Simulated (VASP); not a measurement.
Wanted: the native input for a VASP 6.6.1 run.

```
Task                   : single point
Functional             : LDA
Potentials or basis    : VASP PAW LDA potentials, release 64 (W_sv)
Cutoff                 : 500 eV
k mesh                 : 12 × 12 × 12
Occupations            : methfessel-paxton, width 0.05 eV
Spin                   : no spin polarisation
Dipole correction      : no
Further INCAR settings : ALGO = Normal; EDIFF = 1e-06; NBANDS = 13
```

The structure of W lies in POSCAR:

```
W
1.0
    1.4066860000      0.8121510000      4.6101320000
   -1.4066860000      0.8121510000      4.6101320000
    0.0000000000     -1.6243010000      4.6101320000
W
1
Direct
    0.5000000000      0.5000000000      0.5000000000
```

One way to write it, as run:

INCAR

```
PREC = Accurate ; ENCUT = 500
EDIFF = 1E-6 ; ISMEAR = 1
SIGMA = 0.05 ; LREAL = F
LASPH = T ; NELM = 120
ALGO = Normal ; ISIF = 2
LWAVE = F ; LCHARG = F
GGA = CA ; NBANDS = 13
GGA_COMPAT = F
```

KPOINTS

```
Automatic mesh
0
Gamma
  12 12 12
```

Potentials or basis: VASP PAW LDA potentials, release 64 (W_sv).

Launch:

```console
$ cat potpaw_LDA.64/W_sv/POTCAR > POTCAR
$ mpirun -np 1 vasp_std > vasp.out
```

Results of the run:

```yaml
Pressure: -22.7 GPa
Band_gap_on_the_k_mesh: zero (band 7 reaches 4.16 eV, above the bottom of band 8 at 2.43 eV)
```

Caveat: spin-orbit coupling is left out, which moves the levels of the heavy elements.

It took 83 s on 1 thread of Intel(R) Xeon(R) Platinum 8259CL CPU @ 2.50GHz (Skylake/Cascade Lake), with other jobs on the host, peak memory 0.21 GiB.
